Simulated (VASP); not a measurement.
# Cr (Pm-3m) in VASP: further runs

Cr is run at these levels: r2SCAN; tasks: single point, relaxation of cell and atoms.

Everything below comes from runs of VASP 6.6.1. Logs are shortened: lines on timing, memory, paths and dates and some standing lists are left out, and cuts for length are marked.

## Step 1: The cell of the first run

It takes space group Pm-3m (No. 221, cubic). The conventional cell has a = 2.316 Å, b = 2.316 Å, c = 2.316 Å, α = 90.00°, β = 90.00°, γ = 90.00°. Cr (site symmetry m-3m) has 6 Cr at 2.32 Å within 3.1 Å.

This isn't the form of Cr at room conditions, which is bcc.

## Step 2: Single point, r2SCAN, collinear spin, ferromagnetic start

The input, POSCAR:

```
Cr
1.0
    2.3160762911      0.0000000000      0.0000000000
    0.0000000000      2.3160762911      0.0000000000
    0.0000000000      0.0000000000      2.3160762911
Cr
1
Direct
    0.0000000000      0.0000000000      0.0000000000
```

The input, INCAR.step1:

```
SYSTEM = Cr
PREC = Accurate
ENCUT = 550
ISMEAR = -1
SIGMA = 0.1
LREAL = .FALSE.
LASPH = .TRUE.
NELM = 200
ISPIN = 2
MAGMOM = 1.5
LMAXMIX = 4
NBANDS = 16
GGA = PE
ALGO = Normal
EDIFF = 1E-5
LWAVE = .TRUE.
LCHARG = .FALSE.
GGA_COMPAT = .FALSE.
```

The input, INCAR.step2:

```
SYSTEM = Cr
PREC = Accurate
ENCUT = 550
EDIFF = 1E-6
ISMEAR = -1
SIGMA = 0.1
LREAL = .FALSE.
LASPH = .TRUE.
NELM = 200
ALGO = Normal
ISIF = 2
LWAVE = .FALSE.
LCHARG = .TRUE.
ISPIN = 2
MAGMOM = 1.5
LORBIT = 11
LMAXMIX = 4
METAGGA = R2SCAN
LMIXTAU = .TRUE.
LELF = .TRUE.
LVHAR = .TRUE.
NBANDS = 16
ISTART = 1
GGA_COMPAT = .FALSE.
```

The input, KPOINTS:

```
Automatic mesh
0
G
  7 7 7
  0 0 0
```

Potentials or basis: VASP PAW PBE potentials, release 64 (Cr_pv).

The run is started by

```bash
> cat potpaw_PBE.64/Cr_pv/POTCAR > POTCAR
> cp INCAR.step1 INCAR
> mpirun -np 1 vasp_std > vasp.out
> cp INCAR.step2 INCAR
> mpirun -np 1 vasp_std > vasp.out
```

OUTCAR:

```text
SYSTEM = Cr
   PREC = Accurate
   ENCUT = 550
   EDIFF = 1E-6
   ISMEAR = -1
   LREAL = .FALSE.
   LASPH = .TRUE.
   NELM = 200
   ISIF = 2
   ISPIN = 2
   LORBIT = 11
   METAGGA = R2SCAN
   ISTART = 1

 ion  position               nearest neighbor table
   1  0.000  0.000  0.000-

  LATTYP: Found a simple cubic cell.
 ALAT       =     2.3160762911

  Lattice vectors:

 A1 = (   2.3160762911,   0.0000000000,   0.0000000000)
 A2 = (   0.0000000000,   2.3160762911,   0.0000000000)
 A3 = (   0.0000000000,   0.0000000000,   2.3160762911)

Analysis of symmetry for initial positions (statically):
=====================================================================
 Subroutine PRICEL returns:
 Original cell was already a primitive cell.

 Routine SETGRP: Setting up the symmetry group for a
 simple cubic supercell.

 Subroutine GETGRP returns: Found 48 space group operations
 (whereof 48 operations were pure point group operations)
 out of a pool of 48 trial point group operations.

The static configuration has the point symmetry O_h .

Analysis of symmetry for dynamics (positions and initial velocities):
=====================================================================
 Subroutine PRICEL returns:
 Original cell was already a primitive cell.

 Routine SETGRP: Setting up the symmetry group for a
 simple cubic supercell.

 Subroutine GETGRP returns: Found 48 space group operations
 (whereof 48 operations were pure point group operations)
 out of a pool of 48 trial point group operations.

The dynamic configuration has the point symmetry O_h .

Analysis of structural, dynamic, and magnetic symmetry:
=====================================================================
 Subroutine PRICEL returns:
 Original cell was already a primitive cell.

 Routine SETGRP: Setting up the symmetry group for a
 simple cubic supercell.

 Subroutine GETGRP returns: Found 48 space group operations
 (whereof 48 operations were pure point group operations)
 out of a pool of 48 trial point group operations.

The overall configuration has the point symmetry O_h .

 Subroutine INISYM returns: Found 48 space group operations
 (whereof 48 operations are pure point group operations),
 and found     1 'primitive' translations

----------------------------------------------------------------------------------------

                                     Primitive cell

  volume of cell :      12.4239

  direct lattice vectors                    reciprocal lattice vectors
     2.316076291  0.000000000  0.000000000     0.431764706  0.000000000  0.000000000
     0.000000000  2.316076291  0.000000000     0.000000000  0.431764706  0.000000000
     0.000000000  0.000000000  2.316076291     0.000000000  0.000000000  0.431764706

  length of vectors
     2.316076291  2.316076291  2.316076291     0.431764706  0.431764706  0.431764706

  position of ions in fractional coordinates (direct lattice)
     0.000000000  0.000000000  0.000000000

  ion indices of the primitive-cell ions
   primitive index   ion index
                 1           1

----------------------------------------------------------------------------------------

 KPOINTS: Automatic mesh

Automatic generation of k-mesh.
 Grid dimensions read from file:
 generate k-points for:    7    7    7

 Generating k-lattice:

  Cartesian coordinates                     Fractional coordinates (reciprocal lattice)
     0.061680672  0.000000000  0.000000000     0.142857143  0.000000000  0.000000000
     0.000000000  0.061680672  0.000000000     0.000000000  0.142857143  0.000000000
     0.000000000  0.000000000  0.061680672     0.000000000  0.000000000  0.142857143

  Length of vectors
     0.061680672  0.061680672  0.061680672

  Shift w.r.t. Gamma in fractional coordinates (k-lattice)
     0.000000000  0.000000000  0.000000000

 Subroutine IBZKPT returns following result:
 ===========================================

 Found     20 irreducible k-points:

 Following reciprocal coordinates:
            Coordinates               Weight
  0.000000  0.000000  0.000000      1.000000
  0.142857  0.000000  0.000000      6.000000
  0.285714  0.000000  0.000000      6.000000
  0.428571  0.000000  0.000000      6.000000
  0.142857  0.142857  0.000000     12.000000
  0.285714  0.142857  0.000000     24.000000
[... 12 lines left out ...]
  0.428571  0.428571  0.285714     24.000000
  0.428571  0.428571  0.428571      8.000000
   k-points           NKPTS =     20   k-points in BZ     NKDIM =     20   number of bands    NBANDS=     16
   number of dos      NEDOS =    301   number of ions     NIONS =      1
   total plane-waves  NPLWV =   5832
   dimension x,y,z NGX =    18 NGY =   18 NGZ =   18
   dimension x,y,z NGXF=    36 NGYF=   36 NGZF=   36
   ions per type =               1
   NGX,Y,Z   is equivalent  to a cutoff of  12.92, 12.92, 12.92 a.u.
   NGXF,Y,Z  is equivalent  to a cutoff of  25.84, 25.84, 25.84 a.u.
 SYSTEM =  Cr
   PREC   = accura    normal or accurate (medium, high low for compatibility)
   ISTART =      1    job   : 0-new  1-cont  2-samecut
   ICHARG =      0    charge: 1-file 2-atom 10-const
   ISPIN  =      2    spin polarized calculation?
   LNONCOLLINEAR =      F non collinear calculations
   LSORBIT =      F    spin-orbit coupling
   LASPH  =      T    aspherical Exc in radial PAW
   ENCUT  =  550.0 eV  40.42 Ry    6.36 a.u.   4.43  4.43  4.43*2*pi/ulx,y,z
   NELM   =    200;   NELMIN=  2; NELMDL=  0     # of ELM steps
   EDIFF  = 0.1E-05   stopping-criterion for ELM
   LREAL  =      F    real-space projection
   EDIFFG = 0.1E-04   stopping-criterion for IOM
   NSW    =      0    number of steps for IOM
   IBRION =     -1    ionic relax: 0-MD 1-quasi-New 2-CG
   NFREE  =      0    steps in history (QN), initial steepest desc. (CG)
   ISIF   =      2    stress and relaxation
   ISYM   =      2    0-nonsym 1-usesym 2-fastsym
   POTIM  = 0.5000    time-step for ionic-motion
   TEBEG  =    0.0;   TEEND  =   0.0 temperature during run
   PSTRESS=    0.0 pullay stress
   NELECT =      12.0000    total number of electrons
   NUPDOWN=      -1.0000    fix difference up-down
   EMIN   =  10.00;   EMAX   =-10.00  energy-range for DOS
   EFERMI =   0.00;   METHOD = LEGACY
   ISMEAR =    -1;   SIGMA  =   0.10  broadening in eV -4-tet -1-fermi 0-gaus
   EFERMI_NEDOS =   21; number of points for ismear=-14 and -15
   IALGO  =     38    algorithm
   IMIX   =      4    mixing-type and parameters
     AMIX     =   0.40;   BMIX     =  1.00
     AMIX_MAG =   1.60;   BMIX_MAG =  1.00
  volume/ion in A,a.u.               =      12.42        83.84
  Fermi-wavevector in a.u.,A,eV,Ry     =   1.618263  3.058073 35.630590  2.618775
  Thomas-Fermi vector in A             =   2.712554
   LORBIT       =     11    0 simple, 1 ext, 2 COOP (PROOUT), +10 PAW based schemes
   METAGGA = R2SCAN    functional components
   LHFCALC =     F    Hartree Fock is set to
   AEXX    =    0.0000 exact exchange contribution
   IVDW    =     0    specifies the selected vdW correction
   LEPSILON=     F    determine dielectric tensor
   LRPA    =     F    only Hartree local field effects (RPA)
 spin polarized calculation
  energy-cutoff  :      550.00
  volume of cell :       12.42
 maximum number of plane-waves:       378
 NGX is ok and might be reduce to    18

 number of electron      11.9999991 magnetization      -0.0001335

 number of electron      11.9999991 magnetization       0.0000119

 Free energy of the ion-electron system (eV)
  ---------------------------------------------------
  ext. energy  EPLUGINS =         0.00000000
  ---------------------------------------------------
  free energy    TOTEN  =       -13.67790519 eV

  energy without entropy =      -13.61416714  energy(sigma->0) =      -13.64603617

 E-fermi :  10.0779     XC(G=0): -14.3184

 val. band max:       10.0648448655   @ k =   0.4286   0.1429   0.1429
 cond. band min:      10.0812102215   @ k =   0.4286   0.2857   0.1429
 fundamental gap:      0.0163653560
 Fermi energy:        10.0778524181

 spin component 1

 k-point     1 :       0.0000    0.0000    0.0000
  band No.  band energies     occupation
      1     -34.0381      1.00000
      2     -34.0381      1.00000
      3     -34.0380      1.00000
      4       2.0652      1.00000
      5       6.4789      1.00000
      6       6.4790      1.00000
[... 8 lines left out ...]
     15      35.9154      0.00000
     16      40.3477      0.00000

 k-point     2 :       0.1429    0.0000    0.0000
  band No.  band energies     occupation
      1     -34.2682      1.00000
      2     -34.0186      1.00000
      3     -34.0186      1.00000
      4       2.7433      1.00000
      5       6.6267      1.00000
      6       6.9788      1.00000
[... 8 lines left out ...]
     15      37.6729      0.00000
     16      44.0232      0.00000

 k-point     3 :       0.2857    0.0000    0.0000
  band No.  band energies     occupation
      1     -34.7699      1.00000
      2     -33.9746      1.00000
      3     -33.9746      1.00000
      4       4.4596      1.00000
      5       6.9742      1.00000
      6       8.1743      1.00000
[... 8 lines left out ...]
     15      37.6938      0.00000
     16      46.1371      0.00000
[... 286 lines left out ...]
 k-point    19 :       0.4286    0.4286    0.2857
  band No.  band energies     occupation
      1     -34.9007      1.00000
      2     -34.8938      1.00000
      3     -34.4962      1.00000
      4       6.3568      1.00000
      5       8.1933      1.00000
      6       8.3175      1.00000
[... 8 lines left out ...]
     15      34.3302      0.00000
     16      35.2021      0.00000

 k-point    20 :       0.4286    0.4286    0.4286
  band No.  band energies     occupation
      1     -34.8500      1.00000
      2     -34.8407      1.00000
      3     -34.8407      1.00000
      4       6.9002      1.00000
      5       7.2793      1.00000
      6       7.2793      1.00000
[... 8 lines left out ...]
     15      30.5730      0.00000
     16      32.1174      0.00000
 Fermi energy:        10.0778524181

 spin component 2

 k-point     1 :       0.0000    0.0000    0.0000
  band No.  band energies     occupation
      1     -34.0380      1.00000
      2     -34.0380      1.00000
      3     -34.0380      1.00000
      4       2.0652      1.00000
      5       6.4789      1.00000
      6       6.4790      1.00000
[... 8 lines left out ...]
     15      35.9154      0.00000
     16      40.3477      0.00000

 k-point     2 :       0.1429    0.0000    0.0000
  band No.  band energies     occupation
      1     -34.2682      1.00000
      2     -34.0186      1.00000
      3     -34.0185      1.00000
      4       2.7433      1.00000
      5       6.6267      1.00000
      6       6.9789      1.00000
[... 8 lines left out ...]
     15      37.6730      0.00000
     16      44.0232      0.00000

 k-point     3 :       0.2857    0.0000    0.0000
  band No.  band energies     occupation
      1     -34.7699      1.00000
      2     -33.9746      1.00000
      3     -33.9746      1.00000
      4       4.4596      1.00000
      5       6.9742      1.00000
      6       8.1743      1.00000
[... 8 lines left out ...]
     15      37.6938      0.00000
     16      46.1371      0.00000
[... 286 lines left out ...]
 k-point    19 :       0.4286    0.4286    0.2857
  band No.  band energies     occupation
      1     -34.9007      1.00000
      2     -34.8938      1.00000
      3     -34.4961      1.00000
      4       6.3568      1.00000
      5       8.1933      1.00000
      6       8.3175      1.00000
[... 8 lines left out ...]
     15      34.3302      0.00000
     16      35.2021      0.00000

 k-point    20 :       0.4286    0.4286    0.4286
  band No.  band energies     occupation
      1     -34.8499      1.00000
      2     -34.8407      1.00000
      3     -34.8407      1.00000
      4       6.9002      1.00000
      5       7.2793      1.00000
      6       7.2793      1.00000
[... 8 lines left out ...]
     15      30.5730      0.00000
     16      32.1174      0.00000

------------------------ aborting loop because EDIFF is reached ----------------------------------------

  FORCE on cell =-STRESS in cart. coord.  units (eV):
  Direction    XX          YY          ZZ          XY          YZ          ZX
  --------------------------------------------------------------------------------------
  -------------------------------------------------------------------------------------
  Total        0.1097962      0.1097962      0.1097962     -0.0000000     -0.0000000      0.0000000
  in kB       14.1592142     14.1592142     14.1592142     -0.0000000     -0.0000000      0.0000000
  external PRESSURE =      14.1592142 kB  Pullay stress =       0.0000000 kB

 VOLUME and BASIS-vectors are now :
 -----------------------------------------------------------------------------
  energy-cutoff  :      550.00
  volume of cell :       12.42
      direct lattice vectors                 reciprocal lattice vectors
     2.316076291  0.000000000  0.000000000     0.431764706  0.000000000  0.000000000
     0.000000000  2.316076291  0.000000000     0.000000000  0.431764706  0.000000000
     0.000000000  0.000000000  2.316076291     0.000000000  0.000000000  0.431764706

 POSITION                                       TOTAL-FORCE (eV/Angst)
 -----------------------------------------------------------------------------------
      0.00000      0.00000      0.00000         0.000000      0.000000      0.000000
 -----------------------------------------------------------------------------------
    total drift:                                0.000000      0.000000      0.000000

  FREE ENERGIE OF THE ION-ELECTRON SYSTEM (eV)
  ---------------------------------------------------
  free  energy   TOTEN  =       -13.6779051939 eV

  energy  without entropy=      -13.6141671406  energy(sigma->0) =      -13.64603617

 total charge

# of ion       s       p       d       tot
------------------------------------------
    1        0.671   6.322   4.359  11.353

 magnetization (x)

# of ion       s       p       d       tot
------------------------------------------
    1        0.000   0.000   0.000   0.000
```

Run time: 52 s. Hardware: 1 thread of Intel Xeon 8481C, shared host; peak memory 0.13 GiB.

Results:

* Free energy: -13.6779 eV
* Pressure: 1.4 GPa
* Band gap on the k mesh: zero (filled and empty bands overlap)
* Net moment: 0.00 μB per cell
* Valence electrons inside the program's atomic spheres: Cr 11.35

Levels at points of the mesh, in eV from the Fermi level:
Spin up:
```tsv
k point	band 2	band 3	band 4	band 5	band 6	band 7	band 8	band 9	band 10	band 11
(0.00, 0.00, 0.00)	-44.12	-44.12	-8.01	-3.60	-3.60	2.79	2.79	2.79	3.70	20.99
```
Spin down:
| k point | band 3 | band 4 | band 5 | band 6 | band 7 | band 8 | band 9 | band 10 |
| --- | --- | --- | --- | --- | --- | --- | --- | --- |
| (0.00, 0.00, 0.00) | -44.12 | -8.01 | -3.60 | -3.60 | 2.79 | 2.79 | 2.79 | 3.70 |

Caveat: the k points lie up to 0.39 Å⁻¹ apart, too coarse for converged energies and pressures of a metal; the moments typed at the start vanished in this run; the PAW data sets were made with another functional, which shifts forces and pressure a little.

(Continued in part 2 of 2.)

The gap in the log of VASP goes by the Fermi energy; the results here count the filled bands.